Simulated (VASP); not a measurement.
Write the native input for VASP 6.6.1 that does the following.

```
Task                   : single point
Functional             : PBE
Potentials or basis    : VASP PAW PBE potentials, release 64 (Sn_d, S)
Cutoff                 : 500 eV
k mesh                 : 8 × 8 × 5
Occupations            : gaussian, width 0.01 eV
Spin                   : non-collinear spin, zero start, spin-orbit coupling
Starting moments       : [[0.0, 0.0, 0.0], [0.0, 0.0, 0.0], [0.0, 0.0, 0.0]] μB
Dipole correction      : no
Further INCAR settings : ALGO = Normal; EDIFF = 1e-06; NBANDS = 39
```

The structure of SnS2 lies in POSCAR:

```
SnS2
1.0
    3.6390000000      0.0000000000      0.0000000000
   -1.8195000000      3.1514664444      0.0000000000
    0.0000000000      0.0000000000      5.8680000000
Sn S
1 2
Direct
    0.0000000000      0.0000000000      0.0000000000
    0.6666666667      0.3333333333      0.7500000000
    0.3333333333      0.6666666667      0.2500000000
```

The input as run:

INCAR

```
SYSTEM = SnS2
ALGO = Normal
EDIFF = 1E-6
ENCUT = 500
GGA = PE
GGA_COMPAT = .FALSE.
ISIF = 2
ISMEAR = 0
LASPH = .TRUE.
LCHARG = .TRUE.
LORBIT = 11
LORBMOM = .TRUE.
LREAL = .FALSE.
LSORBIT = .TRUE.
LVHAR = .TRUE.
LWAVE = .FALSE.
MAGMOM = 0 0 0 0 0 0 0 0 0
NBANDS = 39
NELM = 200
PREC = Accurate
SIGMA = 0.01
```

KPOINTS

```
k-points
0
G
  8 8 5
  0 0 0
```

Potentials or basis: VASP PAW PBE potentials, release 64 (Sn_d, S).

Launch:

```bash
$ cat potpaw_PBE.64/Sn_d/POTCAR potpaw_PBE.64/S/POTCAR > POTCAR
$ mpirun -np 1 vasp_ncl > vasp.out
```

Results of the run:

```json
{
  "Pressure": "4.2 GPa",
  "Largest force": "0.239 eV/Å",
  "Net moment": "0.00 μB per cell",
  "Valence electrons inside the program's atomic spheres": "Sn 12.23; S 3.71"
}
```

Caveat: the cell stands under pressure; this functional lacks dispersion, which binds the layers, so the pressure and a relaxed spacing across them are unreliable.

It took 5.6 min on 1 thread of Intel Xeon 8259CL (shared host), peak memory 0.41 GiB.
